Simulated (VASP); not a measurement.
Set up this calculation in VASP 6.6.1, as the native input.

```
Task                   : single point
Functional             : PBE
Potentials or basis    : VASP PAW PBE potentials, release 64 (Zr_sv, Si)
Cutoff                 : 520 eV
k mesh                 : 6 × 6 × 4
Occupations            : gaussian, width 0.1 eV
Spin                   : no spin polarisation
Dipole correction      : no
Further INCAR settings : ALGO = Normal; EDIFF = 1e-07; NBANDS = 30
```

The structure of Zr3Si2 lies in POSCAR:

```
Zr3Si2
1.0
    4.1564876000      0.0000000000      0.0000000000
   -2.0782438000      3.5996238500      0.0000000000
    0.0000000000      0.0000000000      5.1694675900
Zr Si
3 2
Direct
    0.6666666700      0.3333333300      0.8065447200
    0.3333333300      0.6666666700      0.1934552800
    0.0000000000      0.0000000000      0.0000000000
    0.6666666700      0.3333333300      0.3216702000
    0.3333333300      0.6666666700      0.6783298000
```

The cell was built from a structure type or drawn by symmetry, and may not be a known phase.

The input as run:

INCAR

```
SYSTEM = Zr3Si2
ALGO = Normal
EDIFF = 1E-7
ENCUT = 520
GGA = PE
ISIF = 2
ISMEAR = 0
LASPH = .TRUE.
LCHARG = .FALSE.
LREAL = .FALSE.
LWAVE = .FALSE.
NBANDS = 30
NELM = 80
PREC = Accurate
SIGMA = 0.1
```

KPOINTS

```
k-points
0
G
  6 6 4
  0 0 0
```

Potentials or basis: VASP PAW PBE potentials, release 64 (Zr_sv, Si).

Run with:

```bash
$ cat potpaw_PBE.64/Zr_sv/POTCAR potpaw_PBE.64/Si/POTCAR > POTCAR
$ mpirun -np 1 vasp_std > vasp.out
```

It gave:

```yaml
Pressure: 55.1 GPa
Largest_force: 2.211 eV/Å
Band_gap_on_the_k_mesh: zero (bands 22 and 23 overlap by 1.02 eV)
```

Caveat: the cell stands under pressure; forces of over 1 eV/Å act on the atoms, so gaps and moduli don't describe the material at rest.

Run time: 81 s on 1 thread of Intel Xeon 8259CL, with other jobs on the host, peak memory 0.21 GiB.
